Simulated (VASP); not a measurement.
Here is a VASP 6.6.1 calculation.

The input INCAR:

```
SYSTEM = Ni
PREC = Accurate
ENCUT = 600
EDIFF = 1E-6
ISMEAR = 0
SIGMA = 0.1
LREAL = .False.
LASPH = .True.
NELM = 200
ALGO = Normal
ISIF = 2
LWAVE = .False.
LCHARG = .True.
ISPIN = 2
MAGMOM = 0.73
LORBIT = 11
LMAXMIX = 4
GGA = PS
LELF = .True.
LVHAR = .True.
ISYM = 0
NBANDS = 15
GGA_COMPAT = .False.
```

Contents of KPOINTS:

```
Automatic mesh
0
Gamma
  14 14 20
  0 0 0
```

The input POSCAR:

```
Ni
1.0
    2.4488166067      0.0000000000      0.0000000000
    0.0000000000      2.4488166067      0.0000000000
    1.2244083033      1.2244083033      1.7315748285
Ni
1
Direct
    0.0000000000      0.0000000000      0.0000000000
```

Potentials or basis: VASP PAW PBE potentials, release 64 (Ni).

Run with:

```sh
$ cat potpaw_PBE.64/Ni/POTCAR > POTCAR
$ mpirun -np 1 vasp_std > vasp.out
```

(1) Predict the pressure.

(2) Estimate the net moment.

(3) What does it give for the site moments?

## Answers

(1) -0.4 GPa.

(2) 0.60 μB per cell.

(3) Ni +0.60 μB.

Caveat: the PAW data sets were made with another functional, which shifts forces and pressure a little.

Time and hardware: the PBEsol single point behind this took 11 min on one MPI rank of Intel Xeon 8259CL. The host was shared, so the time is rough.
